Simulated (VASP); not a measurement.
Set up this calculation in VASP 6.6.1, as the native input.

```yaml
Task: single point
Functional: LDA
Potentials_or_basis: VASP PAW LDA potentials, release 64 (Si)
Cutoff: 500 eV
k_mesh: 4 × 4 × 4
Occupations: gaussian, width 0.1 eV
Spin: no spin polarisation
Dipole_correction: no
Further_INCAR_settings: ALGO = Normal; EDIFF = 1e-06; NBANDS = 26
```

The structure of Si lies in POSCAR:

```
Si
1.0
    4.3752220000     -2.5773440000      0.0000000000
    4.3752220000      2.5773440000      0.0000000000
    0.0000000000      0.0000000000      5.1830670000
Si
8
Direct
    0.6556200000      0.3443800000      0.8258700000
    0.3443800000      0.6556200000      0.1741300000
    0.8443800000      0.1556200000      0.3258700000
    0.1556200000      0.8443800000      0.6741300000
    0.7057150000      0.7057150000      0.5000000000
    0.2057150000      0.2057150000      0.0000000000
    0.2942850000      0.2942850000      0.5000000000
    0.7942850000      0.7942850000      0.0000000000
```

The input as run:

INCAR

```
  PREC = Accurate
  ENCUT = 500
  EDIFF = 1E-6
  ISMEAR = 0
  SIGMA = 0.1
  LREAL = F
  LASPH = T
  NELM = 120
  ALGO = Normal
  ISIF = 2
  LWAVE = F
  LCHARG = T
  LELF = T
  LVHAR = T
  NBANDS = 26
  GGA_COMPAT = F
```

KPOINTS

```
regular mesh
0
Gamma
  4 4 4
```

Potentials or basis: VASP PAW LDA potentials, release 64 (Si).

Launch:

```sh
$ cat potpaw_LDA.64/Si/POTCAR > POTCAR
$ mpirun -np 1 vasp_std > vasp.out
```

Results of the run:

```yaml
Pressure: -2.7 GPa
Largest_force: 0.035 eV/Å
Band_gap_on_the_k_mesh: zero (bands 16 and 17 overlap by 1.92 eV)
```

It took 52 s on 1 thread of Intel Xeon 8481C, with other jobs on the host, peak memory 0.2 GiB.
